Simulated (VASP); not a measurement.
# Si2Mo (P6_222) in VASP: a series of runs, part 2 of 2

VASP 6.6.1. The steps go on from the part before.

### Step 3. Relaxation of cell and atoms, revPBE+D3(BJ)

This run uses another cell than the first one, of 13.31 Å³/atom.

The input, INCAR:

```
SYSTEM = Si2Mo
PREC     = Accurate       ! precision mode
ENCUT    = 600            ! plane-wave cutoff, eV
EDIFF    = 1E-6           ! SCF threshold, eV
ISMEAR   = -1             ! smearing method
SIGMA    = 0.05           ! smearing width, eV
LREAL    = .False.        ! projectors in reciprocal space
LASPH    = .True.         ! aspherical terms in the spheres
NELM     = 80             ! most SCF steps
ALGO     = Normal         ! electronic algorithm
ISIF     = 3              ! what is computed and relaxed
LWAVE    = .False.        ! write WAVECAR
LCHARG   = .False.        ! write CHGCAR
GGA      = RE             ! functional
IVDW     = 12             ! dispersion correction
IBRION   = 2              ! ionic algorithm
NSW      = 60             ! ionic steps
EDIFFG   = -0.01          ! ionic threshold
```

The input, KPOINTS:

```
regular mesh
0
Gamma
  7 7 4
  0 0 0
```

The input, POSCAR:

```
Si2Mo
1.0
    4.5854715599      0.0000000000      0.0000000000
   -2.2927357800      3.9711348592      0.0000000000
    0.0000000000      0.0000000000      6.5797601000
Mo Si
3 6
Direct
    0.5000000000      0.5000000000      0.8333333333
    0.0000000000      0.5000000000      0.1666666667
    0.5000000000      0.0000000000      0.5000000000
    0.1638729800      0.3277459600      0.5000000000
    0.6722540400      0.8361270200      0.1666666667
    0.8361270200      0.1638729800      0.8333333333
    0.8361270200      0.6722540400      0.5000000000
    0.3277459600      0.1638729800      0.1666666667
    0.1638729800      0.8361270200      0.8333333333
```

Potentials or basis: VASP PAW PBE potentials, release 64 (Mo_sv, Si).

Command:

```
> cat potpaw_PBE.64/Mo_sv/POTCAR potpaw_PBE.64/Si/POTCAR > POTCAR
> mpirun -np 1 vasp_std > vasp.out
```

OUTCAR:

```text
SYSTEM = Si2Mo
   PREC = Accurate
   ENCUT = 600
   EDIFF = 1E-6
   ISMEAR = -1
   LREAL = .False.
   LASPH = .True.
   NELM = 80
   ISIF = 3
   GGA = RE
   IVDW = 12
   IBRION = 2
   NSW = 60
   EDIFFG = -0.01
 IVDW          = 12

 ion  position               nearest neighbor table
   1  0.500  0.500  0.833-   4 2.57   7 2.57   5 2.57   8 2.57   9 2.64   6 2.64   9 2.64   6 2.64
                             6 2.67   9 2.67   3 3.17   3 3.17   2 3.17   2 3.17
   2  0.000  0.500  0.167-   4 2.57   7 2.57   6 2.57   9 2.57   8 2.64   5 2.64   5 2.64   8 2.64
                             5 2.67   8 2.67   3 3.17   3 3.17   1 3.17   1 3.17
   3  0.500  0.000  0.500-   6 2.57   9 2.57   8 2.57   5 2.57   4 2.64   7 2.64   7 2.64   4 2.64
                             4 2.67   7 2.67   2 3.17   2 3.17   1 3.17   1 3.17
   4  0.164  0.328  0.500-   6 2.55   8 2.55   1 2.57   2 2.57   7 2.60   3 2.64   3 2.64   3 2.67
                             7 2.67   7 2.67   5 3.15   9 3.15
   5  0.672  0.836  0.167-   7 2.55   6 2.55   3 2.57   1 2.57   8 2.60   2 2.64   2 2.64   2 2.67
                             8 2.67   8 2.67   4 3.15   9 3.15
   6  0.836  0.164  0.833-   4 2.55   5 2.55   3 2.57   2 2.57   9 2.60   1 2.64   1 2.64   1 2.67
                             9 2.67   9 2.67   7 3.15   8 3.15
   7  0.836  0.672  0.500-   9 2.55   5 2.55   1 2.57   2 2.57   4 2.60   3 2.64   3 2.64   3 2.67
                             4 2.67   4 2.67   8 3.15   6 3.15
   8  0.328  0.164  0.167-   4 2.55   9 2.55   3 2.57   1 2.57   5 2.60   2 2.64   2 2.64   2 2.67
                             5 2.67   5 2.67   7 3.15   6 3.15
   9  0.164  0.836  0.833-   7 2.55   8 2.55   3 2.57   2 2.57   6 2.60   1 2.64   1 2.64   1 2.67
                             6 2.67   6 2.67   4 3.15   5 3.15

  LATTYP: Found a hexagonal cell.
 ALAT       =     4.5854715599
 C/A-ratio  =     1.4349146024

  Lattice vectors:

 A1 = (   4.5854715599,   0.0000000000,   0.0000000000)
 A2 = (  -2.2927357800,   3.9711348592,   0.0000000000)
 A3 = (   0.0000000000,   0.0000000000,   6.5797601000)

Analysis of symmetry for initial positions (statically):
=====================================================================
 Subroutine PRICEL returns:
 Original cell was already a primitive cell.

 Routine SETGRP: Setting up the symmetry group for a
 hexagonal supercell.

 Subroutine GETGRP returns: Found 12 space group operations
 (whereof  4 operations were pure point group operations)
[... 132 lines left out ...]
   LREAL  =      F    real-space projection
   EDIFFG = -.1E-01   stopping-criterion for IOM
   NSW    =     60    number of steps for IOM
   IBRION =      2    ionic relax: 0-MD 1-quasi-New 2-CG
   NFREE  =      1    steps in history (QN), initial steepest desc. (CG)
   ISIF   =      3    stress and relaxation
   ISYM   =      2    0-nonsym 1-usesym 2-fastsym
   POTIM  = 0.5000    time-step for ionic-motion
   TEBEG  =    0.0;   TEEND  =   0.0 temperature during run
   PSTRESS=    0.0 pullay stress
   NELECT =      66.0000    total number of electrons
   NUPDOWN=      -1.0000    fix difference up-down
   EMIN   =  10.00;   EMAX   =-10.00  energy-range for DOS
   EFERMI =   0.00;   METHOD = LEGACY
   ISMEAR =    -1;   SIGMA  =   0.05  broadening in eV -4-tet -1-fermi 0-gaus
   EFERMI_NEDOS =   21; number of points for ismear=-14 and -15
   IALGO  =     38    algorithm
   IMIX   =      4    mixing-type and parameters
     AMIX     =   0.40;   BMIX     =  1.00
     AMIX_MAG =   1.60;   BMIX_MAG =  1.00
  volume/ion in A,a.u.               =      13.31        89.84
  Fermi-wavevector in a.u.,A,eV,Ry     =   1.342002  2.536017 24.503685  1.800970
  Thomas-Fermi vector in A             =   2.470191
   LORBIT       =      0    0 simple, 1 ext, 2 COOP (PROOUT), +10 PAW based schemes
   GGA     = RE    functional components
   LHFCALC =     F    Hartree Fock is set to
   AEXX    =    0.0000 exact exchange contribution
   IVDW    =    12    specifies the selected vdW correction
   LEPSILON=     F    determine dielectric tensor
   LRPA    =     F    only Hartree local field effects (RPA)
 conjugate gradient relaxation of ions
 non-spin polarized calculation
  energy-cutoff  :      600.00
  volume of cell :      119.81
 maximum number of plane-waves:      4013
 NGX is ok and might be reduce to    40

--------------------------------------- Ionic step        1  -------------------------------------------

 number of electron      65.9999993 magnetization

 Free energy of the ion-electron system (eV)
  ---------------------------------------------------
  ext. energy  EPLUGINS =         0.00000000
  ---------------------------------------------------
  free energy    TOTEN  =       -66.71554315 eV

  energy without entropy =      -66.71391245  energy(sigma->0) =      -66.71472780

------------------------ aborting loop because EDIFF is reached ----------------------------------------

 Edisp (eV)  -10.03079

 E8    (eV) :    -7.0148
[... 179 lines left out ...]
--------------------------------------- Ionic step        5  -------------------------------------------

 number of electron      66.0000002 magnetization

 Free energy of the ion-electron system (eV)
  ---------------------------------------------------
  ext. energy  EPLUGINS =         0.00000000
  ---------------------------------------------------
  free energy    TOTEN  =       -66.42172916 eV

  energy without entropy =      -66.42011016  energy(sigma->0) =      -66.42091966

 E-fermi :  13.6246     XC(G=0): -12.6284

 val. band max:       13.4889543471   @ k =   0.4286  -0.0000   0.5000
 cond. band min:      13.7573832041   @ k =   0.4286  -0.0000   0.0000
 fundamental gap:      0.2684288570
 Fermi energy:        13.6246258232

 k-point     1 :       0.0000    0.0000    0.0000
  band No.  band energies     occupation
      1     -47.5183      2.00000
      2     -47.4818      2.00000
      3     -47.4818      2.00000
      4     -21.8017      2.00000
      5     -21.7973      2.00000
      6     -21.7973      2.00000
[... 1037 lines left out ...]
  FREE ENERGIE OF THE ION-ELECTRON SYSTEM (eV)
  ---------------------------------------------------
  free  energy   TOTEN  =       -76.8757059561 eV

  energy  without entropy=      -76.8740869645  energy(sigma->0) =      -76.87489646

 reached required accuracy - stopping structural energy minimisation
```

OSZICAR:

```text
N       E                     dE             d eps       ncg     rms          rms(c)
DAV:   1     0.612898690399E+03    0.61290E+03   -0.39618E+04  1960   0.182E+03
DAV:   2    -0.357551367157E+02   -0.64865E+03   -0.63423E+03  2122   0.452E+02
DAV:   3    -0.683564669733E+02   -0.32601E+02   -0.31627E+02  2408   0.834E+01
DAV:   4    -0.690873171160E+02   -0.73085E+00   -0.72440E+00  2296   0.112E+01
[... 46 lines left out ...]
DAV:   1    -0.664236997997E+02   -0.57278E-03   -0.96436E-02  1872   0.198E+00    0.257E-01
DAV:   2    -0.664222407970E+02    0.14590E-02   -0.34943E-03  2242   0.359E-01    0.129E-01
DAV:   3    -0.664217284916E+02    0.51231E-03   -0.11868E-03  2315   0.213E-01    0.243E-02
DAV:   4    -0.664217291306E+02   -0.63901E-06   -0.68213E-05  2245   0.472E-02    0.194E-02
DAV:   5    -0.664217291552E+02   -0.24545E-07   -0.10668E-06  1477   0.696E-03
   5 F= -.76875706E+02 E0= -.76874896E+02  d E =-.386044E-03
```

CONTCAR:

```text
Si2Mo
   1.00000000000000
     4.5216556793354865    0.0000000000008017    0.0000000000000000
    -2.2608278397163537    3.9158686854660432    0.0000000000000000
     0.0000000000000000    0.0000000000000000    6.5029124942022589
  Mo              Si
     3     6
Direct
     0.5000000000000000    0.5000000000000000    0.8333333332999970
     1.0000000000000000    0.5000000000000000    0.1666666667000030
     0.5000000000000000    0.0000000000000000    0.5000000000000000
     0.1638069913203142    0.3276139826406285    0.5000000000000000
     0.6723860173593715    0.8361930086796857    0.1666666667000030
     0.8361930086796857    0.1638069913203142    0.8333333332999970
     0.8361930086796857    0.6723860173593715    0.5000000000000000
     0.3276139826406285    0.1638069913203142    0.1666666667000030
     0.1638069913203142    0.8361930086796857    0.8333333332999970

  0.00000000E+00  0.00000000E+00  0.00000000E+00
  0.00000000E+00  0.00000000E+00  0.00000000E+00
  0.00000000E+00  0.00000000E+00  0.00000000E+00
  0.00000000E+00  0.00000000E+00  0.00000000E+00
  0.00000000E+00  0.00000000E+00  0.00000000E+00
  0.00000000E+00  0.00000000E+00  0.00000000E+00
  0.00000000E+00  0.00000000E+00  0.00000000E+00
  0.00000000E+00  0.00000000E+00  0.00000000E+00
  0.00000000E+00  0.00000000E+00  0.00000000E+00
```

Run time: 9.9 min. Hardware: 1 thread of Oxide Virtual Turin-like, shared host; peak memory 0.33 GiB.

Results:

```yaml
Free_energy: -76.8757 eV
Relaxed_volume: 12.79 Å³/atom
Relaxed_cell: a = 4.522 Å, b = 4.522 Å, c = 6.503 Å, α = 90.00°, β = 90.00°, γ = 120.00°
Space_group_after_relaxing_to_0.1_Å: P6_222 (No. 180)
Energy_gained_by_relaxing: 14.4 meV/atom
Ionic_steps: 5
Pressure_after_relaxing: 0.0 GPa
Band_gap_on_the_k_mesh: 0.27 eV (least direct gap 0.69 eV)
Dispersion_energy_per_atom: -1.162 eV
```

The path:
```csv
step,energy change (eV),largest force (eV/Å),pressure (GPa),volume (Å³)
1,0.0000,0.0016,-8.56,119.81
2,0.2520,0.0374,17.80,107.90
3,-0.1289,0.0125,-0.17,115.25
4,-0.1290,0.0129,0.01,115.16
5,-0.1294,0.0016,0.02,115.14
```

Final structure:
```xyz
9
Lattice="4.5217 0.0000 0.0000 -2.2608 3.9159 0.0000 0.0000 0.0000 6.5029" Properties=species:S:1:pos:R:3 pbc="T T T"
Mo    1.1304    1.9579    5.4191
Mo    3.3912    1.9579    1.0838
Mo    2.2608    0.0000    3.2515
Si    0.0000    1.2829    3.2515
Si    1.1498    3.2744    1.0838
Si    3.4106    0.6414    5.4191
Si    2.2608    2.6330    3.2515
Si    1.1110    0.6414    1.0838
Si   -1.1498    3.2744    5.4191
```

Caveat: the dispersion term is far too large for a dense solid, which distorts pressure and volume; the PAW data sets were made with another functional, which shifts forces and pressure a little. A k mesh can miss the band edges.

### Step 4. Relaxation of cell and atoms, r2SCAN

This run uses another cell than the first one, of 13.31 Å³/atom.

POSCAR is that of step 3.

The input, INCAR.step1:

```
PREC = Accurate
ENCUT = 600
ISMEAR = -1
SIGMA = 0.05
LREAL = False
LASPH = True
NELM = 60
GGA = PE
ALGO = Normal
EDIFF = 1E-4
LWAVE = True
LCHARG = False
```

The input, INCAR.step2:

```
PREC = Accurate
ENCUT = 600
EDIFF = 1E-6
ISMEAR = -1
SIGMA = 0.05
LREAL = False
LASPH = True
NELM = 60
ALGO = Normal
ISIF = 3
LWAVE = False
LCHARG = False
METAGGA = R2SCAN
LMIXTAU = True
IBRION = 2
NSW = 60
EDIFFG = -0.01
ISTART = 1
```

The input, KPOINTS:

```
Automatic mesh
0
Gamma
  7 7 4
```

Potentials or basis: VASP PAW PBE potentials, release 64 (Mo_sv, Si).

Command:

```
> cat potpaw_PBE.64/Mo_sv/POTCAR potpaw_PBE.64/Si/POTCAR > POTCAR
> cp INCAR.step1 INCAR
> mpirun -np 1 vasp_std > vasp.out
> cp INCAR.step2 INCAR
> mpirun -np 1 vasp_std > vasp.out
```

OUTCAR:

```text
PREC = Accurate
   ENCUT = 600
   EDIFF = 1E-6
   ISMEAR = -1
   LREAL = False
   LASPH = True
   NELM = 60
   ISIF = 3
   METAGGA = R2SCAN
   IBRION = 2
   NSW = 60
   EDIFFG = -0.01
   ISTART = 1

 ion  position               nearest neighbor table
   1  0.500  0.500  0.833-   4 2.57   7 2.57   5 2.57   8 2.57   9 2.64   6 2.64   9 2.64   6 2.64
                             6 2.67   9 2.67   3 3.17   3 3.17   2 3.17   2 3.17
   2  0.000  0.500  0.167-   4 2.57   7 2.57   6 2.57   9 2.57   8 2.64   5 2.64   5 2.64   8 2.64
                             5 2.67   8 2.67   3 3.17   3 3.17   1 3.17   1 3.17
   3  0.500  0.000  0.500-   6 2.57   9 2.57   8 2.57   5 2.57   4 2.64   7 2.64   7 2.64   4 2.64
                             4 2.67   7 2.67   2 3.17   2 3.17   1 3.17   1 3.17
   4  0.164  0.328  0.500-   6 2.55   8 2.55   1 2.57   2 2.57   7 2.60   3 2.64   3 2.64   3 2.67
                             7 2.67   7 2.67   5 3.15   9 3.15
   5  0.672  0.836  0.167-   7 2.55   6 2.55   3 2.57   1 2.57   8 2.60   2 2.64   2 2.64   2 2.67
                             8 2.67   8 2.67   4 3.15   9 3.15
   6  0.836  0.164  0.833-   4 2.55   5 2.55   3 2.57   2 2.57   9 2.60   1 2.64   1 2.64   1 2.67
                             9 2.67   9 2.67   7 3.15   8 3.15
[... 291 lines left out ...]
--------------------------------------- Ionic step        3  -------------------------------------------

 number of electron      65.9999993 magnetization

 Free energy of the ion-electron system (eV)
  ---------------------------------------------------
  ext. energy  EPLUGINS =         0.00000000
  ---------------------------------------------------
  free energy    TOTEN  =      -134.76722364 eV

  energy without entropy =     -134.76641949  energy(sigma->0) =     -134.76682157

 E-fermi :  12.9743     XC(G=0): -13.4182

 val. band max:       12.7891597249   @ k =   0.4286  -0.0000   0.5000
 cond. band min:      13.1559103794   @ k =   0.4286  -0.0000   0.0000
 fundamental gap:      0.3667506545
 Fermi energy:        12.9743213632

 k-point     1 :       0.0000    0.0000    0.0000
  band No.  band energies     occupation
      1     -50.1552      2.00000
      2     -50.1210      2.00000
      3     -50.1210      2.00000
      4     -23.6911      2.00000
      5     -23.6892      2.00000
      6     -23.6892      2.00000
[... 1033 lines left out ...]
  FREE ENERGIE OF THE ION-ELECTRON SYSTEM (eV)
  ---------------------------------------------------
  free  energy   TOTEN  =      -134.7672236425 eV

  energy  without entropy=     -134.7664194915  energy(sigma->0) =     -134.76682157

 reached required accuracy - stopping structural energy minimisation
```

Run time: 23 min. Hardware: 1 thread of Oxide Virtual Turin-like, shared host; peak memory 0.35 GiB.

Results:

```yaml
Free_energy: -134.7672 eV
Relaxed_volume: 13.32 Å³/atom
Relaxed_cell: a = 4.587 Å, b = 4.587 Å, c = 6.580 Å, α = 90.00°, β = 90.00°, γ = 120.00°
Space_group_after_relaxing_to_0.1_Å: P6_222 (No. 180)
Energy_gained_by_relaxing: 0.0 meV/atom
Ionic_steps: 3
Pressure_after_relaxing: 0.0 GPa
Largest_force_after_relaxing: 0.006 eV/Å
Band_gap_on_the_k_mesh: 0.37 eV (least direct gap 0.78 eV)
```

Forces on the atoms (eV/Å):
```
Mo   0.000  0.000  0.000
Mo   0.000  0.000  0.000
Mo   0.000  0.000  0.000
Si   0.000 -0.006  0.000
Si   0.005  0.003  0.000
Si   0.005 -0.003  0.000
Si   0.000  0.006  0.000
Si  -0.005 -0.003  0.000
Si  -0.005  0.003  0.000
```

Final structure:
```xyz
9
Lattice="4.5870 0.0000 0.0000 -2.2935 3.9725 0.0000 0.0000 0.0000 6.5803" Properties=species:S:1:pos:R:3 pbc="T T T"
Mo    1.1468    1.9862    5.4836
Mo   -1.1468    1.9862    1.0967
Mo    0.0000    3.9725    3.2902
Si    0.0000    1.3018    3.2902
Si    1.1662    3.3216    1.0967
Si    3.4597    0.6509    5.4836
Si    2.2935    2.6707    3.2902
Si    1.1274    0.6509    1.0967
Si   -1.1662    3.3216    5.4836
```

Caveat: the PAW data sets were made with another functional, which shifts forces and pressure a little.

### Step 5. Summary

| task | level | cell | cutoff (eV) | gap on the mesh (eV) | pressure (GPa) | relaxed volume (Å³/atom) | largest force (eV/Å) |
| --- | --- | --- | --- | --- | --- | --- | --- |
| single point | revPBE+D3(BJ) | a = 4.523, b = 4.523, c = 6.504 Å, angles 90.0, 90.0, 120.0°, 9 atoms | 520 | 0.27 | -0.1 | - | 0.01 |
| relaxation of cell and atoms | revPBE+D3(BJ) | relaxed from a = 4.585, b = 4.585, c = 6.580 Å, angles 90.0, 90.0, 120.0°, 9 atoms | 600 | 0.27 | 0.0 | 12.79 | - |
| relaxation of cell and atoms | r2SCAN | relaxed from a = 4.585, b = 4.585, c = 6.580 Å, angles 90.0, 90.0, 120.0°, 9 atoms | 600 | 0.37 | 0.0 | 13.32 | 0.01 |

Alike in all rows: potentials or basis VASP PAW PBE potentials, release 64 (Mo_sv, Si); no spin polarisation; k mesh 7 × 7 × 4; smearing fermi-dirac 0.05 eV.

Caveats: the PAW data sets were made with another functional, which shifts forces and pressure a little; the dispersion term is far too large for a dense solid, which distorts pressure and volume (at least some runs).

Absolute energies hang on the potentials; compare differences alone.
